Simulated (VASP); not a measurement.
Crystal: Ti.

```
Ti
1.0
     2.95000    0.00000    0.00000
    -1.47500    2.55477    0.00000
     0.00000    0.00000    4.68000
Ti
2
Direct
  0.33333 0.66667 0.25000
  0.66667 0.33333 0.75000
```

```yaml
Program: VASP 6.6.1
Task: relaxation of cell and atoms
Functional: PBEsol
Potentials_or_basis: VASP PAW PBE potentials, release 64 (Ti_sv)
Cutoff: 500 eV
k_mesh: 10 × 10 × 5
Occupations: fermi-dirac, width 0.1 eV
Spin: no spin polarisation
```

At the start: pressure -5.9 GPa; volume 17.64 Å³/atom.

**Question.** How do energy, volume and symmetry change on relaxing?

**Answer.** Over 3 steps the energy falls by 17.8 meV/atom and the volume is 16.70 Å³/atom (-5.3 %); space group P6_3/mmc (No. 194, to 0.1 Å) before and after.

The path:
```tsv
step	energy change (eV)	largest force (eV/Å)	pressure (GPa)	volume (Å³)
1	0.0000	0.0000	-5.85	35.27
2	-0.0154	0.0000	5.07	32.08
3	-0.0357	0.0000	-0.03	33.41
```

Final structure:
```yaml
crystal:
  lattice:
    - [2.89814, 0.00000, 0.00000]
    - [-1.44907, 2.50986, 0.00000]
    - [0.00000, 0.00000, 4.59274]
  atoms:
    - { symbol: Ti, position: [0.33333, 0.66667, 0.25000] }
    - { symbol: Ti, position: [0.66667, 0.33333, 0.75000] }
```

Caveat: the PAW data sets were made with another functional, which shifts forces and pressure a little.

Run time: the PBEsol cell relaxation behind this (2 atoms in its input) needed 95 s of wall time on one MPI rank of Intel Xeon 8481C. Command: `mpirun -np 1 vasp_std > vasp.out`. The host was shared with other jobs, which can slow a run.
